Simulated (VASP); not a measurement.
Write the native input for VASP 6.6.1 that does the following.

| Property | Result |
| --- | --- |
| Task | single point |
| Functional | LDA |
| Potentials or basis | VASP PAW LDA potentials, release 64 (Li_sv, Pd) |
| Cutoff | 520 eV |
| k mesh | 11 × 11 × 15 |
| Occupations | fermi-dirac, width 0.08 eV |
| Spin | no spin polarisation |
| Dipole correction | no |
| Further INCAR settings | ALGO = Normal; EDIFF = 1e-06; NBANDS = 15 |

The structure of Li2Pd lies in POSCAR:

```
Li2Pd
1.0
    4.2267001844      0.0000000000      0.0000000000
   -2.1133500922      3.6604297339      0.0000000000
    0.0000000000      0.0000000000      2.7865380000
Li Pd
2 1
Direct
    0.3333333333      0.6666666667      0.5000000000
    0.6666666667      0.3333333333      0.5000000000
    0.0000000000      0.0000000000      0.0000000000
```

This cell differs from its parent crystal: zz strain of +2 %.

The input as run:

INCAR

```
PREC = Accurate
ENCUT = 520
EDIFF = 1E-6
ISMEAR = -1
SIGMA = 0.08
LREAL = False
LASPH = True
NELM = 100
ALGO = Normal
ISIF = 2
LWAVE = False
LCHARG = False
GGA = CA
NBANDS = 15
```

KPOINTS

```
regular mesh
0
Gamma
  11 11 15
```

Potentials or basis: VASP PAW LDA potentials, release 64 (Li_sv, Pd).

Run with:

```sh
$ cat potpaw_LDA.64/Li_sv/POTCAR potpaw_LDA.64/Pd/POTCAR > POTCAR
$ mpirun -np 1 vasp_std > vasp.out
```

Results of the run:

The band gap on the k mesh is zero (bands 8 and 9 overlap by 2.25 eV).

Caveat: the cell differs from its parent crystal (zz strain of +2 %).

Run time: 82 s on 1 thread of Oxide Virtual Turin-like Processor, on a shared host, peak memory 0.17 GiB.
